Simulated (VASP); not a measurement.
Input of a VASP 6.6.1 run:

The input INCAR:

```
SYSTEM = RuBr2
  ALGO = Normal
  DIPOL = 0.5 0.5 0.298
  EDIFF = 1E-7
  ENCUT = 520
  GGA = PE
  IDIPOL = 3
  ISIF = 2
  ISMEAR = 0
  LASPH = .TRUE.
  LCHARG = .FALSE.
  LDIPOL = .TRUE.
  LREAL = .FALSE.
  LWAVE = .FALSE.
  NBANDS = 21
  NELM = 60
  PREC = Accurate
  SIGMA = 0.01
```

Contents of KPOINTS:

```
k-points
0
G
  12 12 1
  0 0 0
```

File POSCAR:

```
RuBr2
1.0
    3.7442294415      0.0000000000      0.0000000000
   -1.8721147208      3.2425978139      0.0000000000
    0.0000000000      0.0000000000     30.2001116944
Ru Br
1 2
Direct
    0.0000000000      0.0000000000      0.2980121428
    0.3333333333      0.6666666667      0.3423956460
    0.6666666667      0.3333333333      0.2536286396
```

Potentials or basis: VASP PAW PBE potentials, release 64 (Ru_pv, Br).

The run is started by

```console
$ cat potpaw_PBE.64/Ru_pv/POTCAR potpaw_PBE.64/Br/POTCAR > POTCAR
$ mpirun -np 1 vasp_std > vasp.out
```

(1) What does it give for the largest force?

(2) Predict the band gap on the k mesh.

## Answers

(1) 0.097 eV/Å.

(2) 1.09 eV.

Cost: the PBE single point behind this (3 atoms in its input) took 5.8 min (wall time) on one MPI rank of virtual AMD Turin. The host was shared, so the time is rough.
